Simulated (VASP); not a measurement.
ZnO: single point with PBE

ZnO:

```
CELL_PARAMETERS angstrom
3.27972 0.00000 0.00000
-1.63986 2.84032 0.00000
0.00000 0.00000 5.04656
ATOMIC_POSITIONS crystal
Zn 0.33333 0.66667 0.00552
Zn 0.66667 0.33333 0.50552
O 0.33333 0.66667 0.36413
O 0.66667 0.33333 0.86413
```

This cell differs from its parent crystal: atoms displaced along a vibrational mode, the cell strained.

```yaml
Program: VASP 6.6.1
Task: single point
Functional: PBE
Potentials_or_basis: VASP PAW PBE potentials, release 64 (Zn, O)
Cutoff: 600 eV
k_mesh: 9 × 9 × 6
Occupations: gaussian, width 0.05 eV
Spin: no spin polarisation
Dipole_correction: no
Further_INCAR_settings: ALGO = Normal; EDIFF = 1e-06; NBANDS = 26
```

```
Pressure               : 11.2 GPa
Largest force          : 2.010 eV/Å
Band gap on the k mesh : 0.81 eV
```

Forces on the atoms (eV/Å):
```
Zn   0.000  0.000 -2.010
Zn   0.000  0.000 -2.010
O    0.000  0.000  2.010
O    0.000  0.000  2.010
```

Stress tensor (GPa, compression positive):
```
 0.98  0.00  0.00
 0.00  0.98  0.00
 0.00  0.00 31.52
```

Levels at points of the mesh, in eV from the valence-band top:
```csv
k point,band 15,band 16,band 17,band 18,band 19,band 20,band 21,band 22
"(0.00, 0.00, 0.00)",-1.24,-0.10,-0.10,0.00,0.81,5.17,8.75,12.54
"(0.00, 0.00, 0.50)",-0.66,-0.66,-0.66,-0.66,3.47,3.47,10.69,10.69
```

It took 31 s on 1 thread of Intel Xeon 8481C, on a shared host, peak memory 0.21 GiB.

Caveat: the cell differs from its parent crystal (atoms displaced along a vibrational mode, the cell strained); the stress differs along the axes, from 1 to 32 GPa; forces of over 1 eV/Å act on the atoms, so gaps and moduli don't describe the material at rest.
